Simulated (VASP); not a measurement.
A run of VASP 6.6.1 is set up as follows.

The input INCAR:

```
PREC = Accurate
ENCUT = 500
EDIFF = 1E-8
ISMEAR = -1
SIGMA = 0.1
LREAL = F
LASPH = T
NELM = 120
ALGO = Normal
ISIF = 3
LWAVE = F
LCHARG = T
GGA = PS
IBRION = 6
NFREE = 2
POTIM = 0.015
NSW = 1
GGA_COMPAT = F
```

Contents of KPOINTS:

```
Automatic mesh
0
Gamma
  18 18 8
```

Contents of POSCAR:

```
Cd
1.0
    2.9565523182      0.0000000000      0.0000000000
   -1.4782761591      2.5604494152      0.0000000000
    0.0000000000      0.0000000000      5.5486789832
Cd
2
Direct
    0.3333333333      0.6666666667      0.2500000000
    0.6666666667      0.3333333333      0.7500000000
```

Potentials or basis: VASP PAW PBE potentials, release 64 (Cd).

Run with:

```sh
$ cat potpaw_PBE.64/Cd/POTCAR > POTCAR
$ mpirun -np 1 vasp_std > vasp.out
```

Question: Estimate the Voigt bulk modulus.

Answer: 63 GPa.

Question: Predict the highest phonon frequency at Γ.

Answer: 100 cm⁻¹.

Phonon frequencies in cm⁻¹ (negative: imaginary):
| q point | frequencies |
| --- | --- |
| (0.000, 0.000, 0.000) | 0 0 0 39 39 100 |

Caveat: the PAW data sets were made with another functional, which shifts forces and pressure a little.

Time and hardware: the PBEsol elastic-constant run behind this (2 atoms in its input) took 35 min (wall time) on one MPI rank of virtual AMD Turin. The host was shared, so the time is rough.
